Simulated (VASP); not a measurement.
# K (Im-3m) in VASP: further runs

Runs on K. Level: PBEsol. Tasks: single point, relaxation of volume and atoms at fixed shape.

All numbers are computed with VASP 6.6.1; they aren't measurements. Logs are shortened: lines on timing, memory, paths and dates and some standing lists are left out, and cuts for length are marked.

## (1) The cell of the first run

The structure is cubic, space group Im-3m (No. 229). The conventional cell has a = 5.225 Å, b = 5.225 Å, c = 5.225 Å, α = 90.00°, β = 90.00°, γ = 90.00°.

## (2) Single point, PBEsol

Input file INCAR:

```
SYSTEM = K
  PREC = Accurate
  ENCUT = 500
  EDIFF = 1E-6
  ISMEAR = 1
  SIGMA = 0.02
  LREAL = .FALSE.
  LASPH = .TRUE.
  NELM = 120
  ALGO = Normal
  ISIF = 2
  LWAVE = .FALSE.
  LCHARG = .FALSE.
  GGA = PS
  NBANDS = 10
  GGA_COMPAT = .FALSE.
```

Input file KPOINTS:

```
regular mesh
0
G
  6 6 6
  0 0 0
```

Input file POSCAR:

```
K
1.0
   -2.6125000000      2.6125000000      2.6125000000
    2.6125000000     -2.6125000000      2.6125000000
    2.6125000000      2.6125000000     -2.6125000000
K
1
Direct
    0.0000000000      0.0000000000      0.0000000000
```

Potentials or basis: VASP PAW PBE potentials, release 64 (K_sv).

On the command line:

```bash
cat potpaw_PBE.64/K_sv/POTCAR > POTCAR
mpirun -np 1 vasp_std > vasp.out
```

OUTCAR:

```text
SYSTEM = K
   PREC = Accurate
   ENCUT = 500
   EDIFF = 1E-6
   ISMEAR = 1
   LREAL = .FALSE.
   LASPH = .TRUE.
   NELM = 120
   ISIF = 2
   GGA = PS

 ion  position               nearest neighbor table
   1  0.000  0.000  0.000-

  LATTYP: Found a body centered cubic cell.
 ALAT       =     5.2250000000

  Lattice vectors:

 A1 = (  -2.6125000000,   2.6125000000,   2.6125000000)
 A2 = (   2.6125000000,  -2.6125000000,   2.6125000000)
 A3 = (   2.6125000000,   2.6125000000,  -2.6125000000)

Analysis of symmetry for initial positions (statically):
=====================================================================
 Subroutine PRICEL returns:
 Original cell was already a primitive cell.

 Routine SETGRP: Setting up the symmetry group for a
 body centered cubic supercell.

 Subroutine GETGRP returns: Found 48 space group operations
 (whereof 48 operations were pure point group operations)
 out of a pool of 48 trial point group operations.

The static configuration has the point symmetry O_h .

Analysis of symmetry for dynamics (positions and initial velocities):
=====================================================================
 Subroutine PRICEL returns:
 Original cell was already a primitive cell.

 Routine SETGRP: Setting up the symmetry group for a
 body centered cubic supercell.

 Subroutine GETGRP returns: Found 48 space group operations
 (whereof 48 operations were pure point group operations)
 out of a pool of 48 trial point group operations.

The dynamic configuration has the point symmetry O_h .

 Subroutine INISYM returns: Found 48 space group operations
 (whereof 48 operations are pure point group operations),
 and found     1 'primitive' translations

----------------------------------------------------------------------------------------

                                     Primitive cell

  volume of cell :      71.3229

  direct lattice vectors                    reciprocal lattice vectors
    -2.612500000  2.612500000  2.612500000     0.000000000  0.191387560  0.191387560
     2.612500000 -2.612500000  2.612500000     0.191387560  0.000000000  0.191387560
     2.612500000  2.612500000 -2.612500000     0.191387560  0.191387560  0.000000000

  length of vectors
     4.524982735  4.524982735  4.524982735     0.270662883  0.270662883  0.270662883

  position of ions in fractional coordinates (direct lattice)
     0.000000000  0.000000000  0.000000000

  ion indices of the primitive-cell ions
   primitive index   ion index
                 1           1

----------------------------------------------------------------------------------------

 KPOINTS: regular mesh

Automatic generation of k-mesh.
 Grid dimensions read from file:
 generate k-points for:    6    6    6

 Generating k-lattice:

  Cartesian coordinates                     Fractional coordinates (reciprocal lattice)
     0.000000000  0.031897927  0.031897927     0.166666667  0.000000000  0.000000000
     0.031897927  0.000000000  0.031897927     0.000000000  0.166666667  0.000000000
     0.031897927  0.031897927  0.000000000     0.000000000  0.000000000  0.166666667

  Length of vectors
     0.045110480  0.045110480  0.045110480

  Shift w.r.t. Gamma in fractional coordinates (k-lattice)
     0.000000000  0.000000000  0.000000000

 Subroutine IBZKPT returns following result:
 ===========================================

 Found     16 irreducible k-points:

 Following reciprocal coordinates:
            Coordinates               Weight
  0.000000  0.000000  0.000000      1.000000
  0.166667  0.000000  0.000000     12.000000
  0.333333  0.000000  0.000000     12.000000
  0.500000  0.000000  0.000000      6.000000
  0.166667  0.166667  0.000000     24.000000
  0.333333  0.166667  0.000000     48.000000
[... 8 lines left out ...]
  0.500000  0.500000  0.333333     12.000000
  0.500000  0.500000  0.500000      1.000000
   k-points           NKPTS =     16   k-points in BZ     NKDIM =     16   number of bands    NBANDS=     10
   number of dos      NEDOS =    301   number of ions     NIONS =      1
   total plane-waves  NPLWV =  46656
   dimension x,y,z NGX =    36 NGY =   36 NGZ =   36
   dimension x,y,z NGXF=    72 NGYF=   72 NGZF=   72
   ions per type =               1
   NGX,Y,Z   is equivalent  to a cutoff of  13.23, 13.23, 13.23 a.u.
   NGXF,Y,Z  is equivalent  to a cutoff of  26.45, 26.45, 26.45 a.u.
 SYSTEM =  K
   PREC   = accura    normal or accurate (medium, high low for compatibility)
   ISTART =      0    job   : 0-new  1-cont  2-samecut
   ICHARG =      2    charge: 1-file 2-atom 10-const
   ISPIN  =      1    spin polarized calculation?
   LNONCOLLINEAR =      F non collinear calculations
   LSORBIT =      F    spin-orbit coupling
   LASPH  =      T    aspherical Exc in radial PAW
   ENCUT  =  500.0 eV  36.75 Ry    6.06 a.u.   8.25  8.25  8.25*2*pi/ulx,y,z
   NELM   =    120;   NELMIN=  2; NELMDL= -5     # of ELM steps
   EDIFF  = 0.1E-05   stopping-criterion for ELM
   LREAL  =      F    real-space projection
   EDIFFG = 0.1E-04   stopping-criterion for IOM
   NSW    =      0    number of steps for IOM
   IBRION =     -1    ionic relax: 0-MD 1-quasi-New 2-CG
   NFREE  =      0    steps in history (QN), initial steepest desc. (CG)
   ISIF   =      2    stress and relaxation
   ISYM   =      2    0-nonsym 1-usesym 2-fastsym
   POTIM  = 0.5000    time-step for ionic-motion
   TEBEG  =    0.0;   TEEND  =   0.0 temperature during run
   PSTRESS=    0.0 pullay stress
   NELECT =       9.0000    total number of electrons
   NUPDOWN=      -1.0000    fix difference up-down
   EMIN   =  10.00;   EMAX   =-10.00  energy-range for DOS
   EFERMI =   0.00;   METHOD = LEGACY
   ISMEAR =     1;   SIGMA  =   0.02  broadening in eV -4-tet -1-fermi 0-gaus
   EFERMI_NEDOS =   21; number of points for ismear=-14 and -15
   IALGO  =     38    algorithm
   IMIX   =      4    mixing-type and parameters
     AMIX     =   0.40;   BMIX     =  1.00
     AMIX_MAG =   1.60;   BMIX_MAG =  1.00
  volume/ion in A,a.u.               =      71.32       481.31
  Fermi-wavevector in a.u.,A,eV,Ry     =   0.821131  1.551714  9.173822  0.674257
  Thomas-Fermi vector in A             =   1.932236
   LORBIT       =      0    0 simple, 1 ext, 2 COOP (PROOUT), +10 PAW based schemes
   GGA     = PS    functional components
   LHFCALC =     F    Hartree Fock is set to
   AEXX    =    0.0000 exact exchange contribution
   IVDW    =     0    specifies the selected vdW correction
   LEPSILON=     F    determine dielectric tensor
   LRPA    =     F    only Hartree local field effects (RPA)
 non-spin polarized calculation
 Methfessel and Paxton  Order N= 1 SIGMA  =   0.02
  energy-cutoff  :      500.00
  volume of cell :       71.32
 maximum number of plane-waves:      1865
 NGX is ok and might be reduce to    36
   NGX = 17   NGY = 17   NGZ = 17

 number of electron       9.0000000 magnetization

 Free energy of the ion-electron system (eV)
  ---------------------------------------------------
  ext. energy  EPLUGINS =         0.00000000
  ---------------------------------------------------
  free energy    TOTEN  =        -1.10739038 eV

  energy without entropy =       -1.10615717  energy(sigma->0) =       -1.10697931

 E-fermi :  -0.0705     XC(G=0):  -5.7733

 val. band max:       -0.3497932726   @ k =   0.1667   0.1667   0.1667
 cond. band min:      -0.0689884475   @ k =   0.3333   0.1667   0.0000
 fundamental gap:      0.2808048251
 Fermi energy:        -0.0704699986

 k-point     1 :       0.0000    0.0000    0.0000
  band No.  band energies     occupation
      1     -32.0733      2.00000
      2     -15.5808      2.00000
      3     -15.5808      2.00000
      4     -15.5808      2.00000
      5      -2.3031      2.00000
      6       4.2252      0.00000
      7       4.2252      0.00000
      8       4.2252      0.00000
      9       5.1659      0.00000
     10       5.1659      0.00000

 k-point     2 :       0.1667    0.0000    0.0000
  band No.  band energies     occupation
      1     -32.0721      2.00000
      2     -15.6002      2.00000
      3     -15.5872      2.00000
      4     -15.5808      2.00000
      5      -1.9526      2.00000
      6       3.5882      0.00000
      7       3.8388      0.00000
      8       4.5095      0.00000
      9       4.9131      0.00000
     10       5.1065      0.00000

 k-point     3 :       0.3333    0.0000    0.0000
  band No.  band energies     occupation
      1     -32.0696      2.00000
      2     -15.6385      2.00000
      3     -15.6001      2.00000
      4     -15.5807      2.00000
      5      -0.9672      2.00000
      6       2.0715      0.00000
      7       3.2892      0.00000
      8       5.0084      0.00000
      9       5.2283      0.00000
     10       5.3291      0.00000

 k-point     4 :       0.5000    0.0000    0.0000
  band No.  band energies     occupation
      1     -32.0684      2.00000
      2     -15.6573      2.00000
      3     -15.6065      2.00000
      4     -15.5807      2.00000
      5       0.3420      0.00000
      6       0.6014      0.00000
      7       3.0730      0.00000
      8       4.8405      0.00000
      9       5.7049      0.00000
     10       5.9424      0.00000
[... 118 lines left out ...]
 k-point    14 :      -0.3333    0.3333    0.3333
  band No.  band energies     occupation
      1     -32.0666      2.00000
      2     -15.6312      2.00000
      3     -15.6215      2.00000
      4     -15.6215      2.00000
      5       0.1928     -0.00000
      6       2.1093      0.00000
      7       3.3719      0.00000
      8       3.3719      0.00000
      9       4.0125      0.00000
     10       5.6592      0.00000

 k-point    15 :       0.5000    0.5000    0.3333
  band No.  band energies     occupation
      1     -32.0655      2.00000
      2     -15.6413      2.00000
      3     -15.6286      2.00000
      4     -15.6223      2.00000
      5       1.1894      0.00000
      6       1.4133      0.00000
      7       2.9674      0.00000
      8       3.3582      0.00000
      9       4.1483      0.00000
     10       6.1948      0.00000

 k-point    16 :       0.5000    0.5000    0.5000
  band No.  band energies     occupation
      1     -32.0646      2.00000
      2     -15.6359      2.00000
      3     -15.6359      2.00000
      4     -15.6359      2.00000
      5       1.5598      0.00000
      6       1.5598      0.00000
      7       3.4492      0.00000
      8       3.4492      0.00000
      9       3.4492      0.00000
     10       5.6197      0.00000

------------------------ aborting loop because EDIFF is reached ----------------------------------------

  FORCE on cell =-STRESS in cart. coord.  units (eV):
  Direction    XX          YY          ZZ          XY          YZ          ZX
  --------------------------------------------------------------------------------------
  -------------------------------------------------------------------------------------
  Total       -0.0016222     -0.0016222     -0.0016222     -0.0000000      0.0000000     -0.0000000
  in kB       -0.0364414     -0.0364414     -0.0364414     -0.0000000      0.0000000     -0.0000000
  external PRESSURE =      -0.0364414 kB  Pullay stress =       0.0000000 kB

 VOLUME and BASIS-vectors are now :
 -----------------------------------------------------------------------------
  energy-cutoff  :      500.00
  volume of cell :       71.32
      direct lattice vectors                 reciprocal lattice vectors
    -2.612500000  2.612500000  2.612500000     0.000000000  0.191387560  0.191387560
     2.612500000 -2.612500000  2.612500000     0.191387560  0.000000000  0.191387560
     2.612500000  2.612500000 -2.612500000     0.191387560  0.191387560  0.000000000

 POSITION                                       TOTAL-FORCE (eV/Angst)
 -----------------------------------------------------------------------------------
      0.00000      0.00000      0.00000         0.000000      0.000000      0.000000
 -----------------------------------------------------------------------------------
    total drift:                               -0.000000      0.000000      0.000000

  FREE ENERGIE OF THE ION-ELECTRON SYSTEM (eV)
  ---------------------------------------------------
  free  energy   TOTEN  =        -1.1073903757 eV

  energy  without entropy=       -1.1061571668  energy(sigma->0) =       -1.10697931
```

Wall time 15 s (1 thread of Intel Xeon 6975P-C (Granite Rapids), shared host); peak memory 0.19 GiB.

What came out:

| Property | Result |
| --- | --- |
| Free energy | -1.1074 eV |
| Pressure | 0.0 GPa |
| Band gap on the k mesh | zero (an odd number of electrons rules out a gap without spin polarisation) |

Caveat: the PAW data sets were made with another functional, which shifts forces and pressure a little.

## (3) Relaxation of volume and atoms at fixed shape, PBEsol

Input file INCAR:

```
SYSTEM = K
PREC     = Accurate       ! precision mode
ENCUT    = 500            ! plane-wave cutoff, eV
EDIFF    = 1E-7           ! SCF threshold, eV
ISMEAR   = 1              ! smearing method
SIGMA    = 0.02           ! smearing width, eV
LREAL    = .FALSE.        ! projectors in reciprocal space
LASPH    = .TRUE.         ! aspherical terms in the spheres
NELM     = 120            ! most SCF steps
ALGO     = Normal         ! electronic algorithm
ISIF     = 8              ! what is computed and relaxed
LWAVE    = .FALSE.        ! write WAVECAR
LCHARG   = .FALSE.        ! write CHGCAR
GGA      = PS             ! functional
IBRION   = 2              ! ionic algorithm
NSW      = 80             ! ionic steps
EDIFFG   = -0.01          ! ionic threshold
GGA_COMPAT= .FALSE.      
NELMIN   = 4
```

Input file KPOINTS:

```
Automatic mesh
0
G
  6 6 6
  0 0 0
```

POSCAR is that of step 2.

Potentials or basis: VASP PAW PBE potentials, release 64 (K_sv).

On the command line:

```bash
cat potpaw_PBE.64/K_sv/POTCAR > POTCAR
mpirun -np 1 vasp_std > vasp.out
```

It took 14 s on 1 thread of Intel Xeon 6975P-C (Granite Rapids), shared host; peak memory 0.19 GiB.

The run converged. Its results:

| Item | Value |
| --- | --- |
| Free energy | -1.1074 eV |
| Pressure after relaxing | 0.0 GPa |
| Band gap on the k mesh | zero (an odd number of electrons rules out a gap without spin polarisation) |

Final structure:
```cif
data_structure
_symmetry_space_group_name_H-M 'P 1'
_symmetry_Int_Tables_number 1
_cell_length_a 4.5250
_cell_length_b 4.5250
_cell_length_c 4.5250
_cell_angle_alpha 109.471
_cell_angle_beta 109.471
_cell_angle_gamma 109.471
_cell_volume 71.32
loop_
_atom_site_label
_atom_site_type_symbol
_atom_site_fract_x
_atom_site_fract_y
_atom_site_fract_z
_atom_site_occupancy
K1 K 0.00000 0.00000 0.00000 1
```

Levels at points of the mesh, in eV from the Fermi level:
```tsv
k point	band 1	band 2	band 3	band 4	band 5	band 6	band 7	band 8
(0.00, 0.00, 0.00)	-32.00	-15.51	-15.51	-15.51	-2.23	4.30	4.30	4.30
(0.50, 0.00, 0.00)	-32.00	-15.59	-15.54	-15.51	0.41	0.67	3.14	4.91
(0.50, 0.50, 0.50)	-31.99	-15.57	-15.57	-15.57	1.63	1.63	3.52	3.52
```

Caveat: the PAW data sets were made with another functional, which shifts forces and pressure a little.

The gap in the log of VASP goes by the Fermi energy; the results here count the filled bands.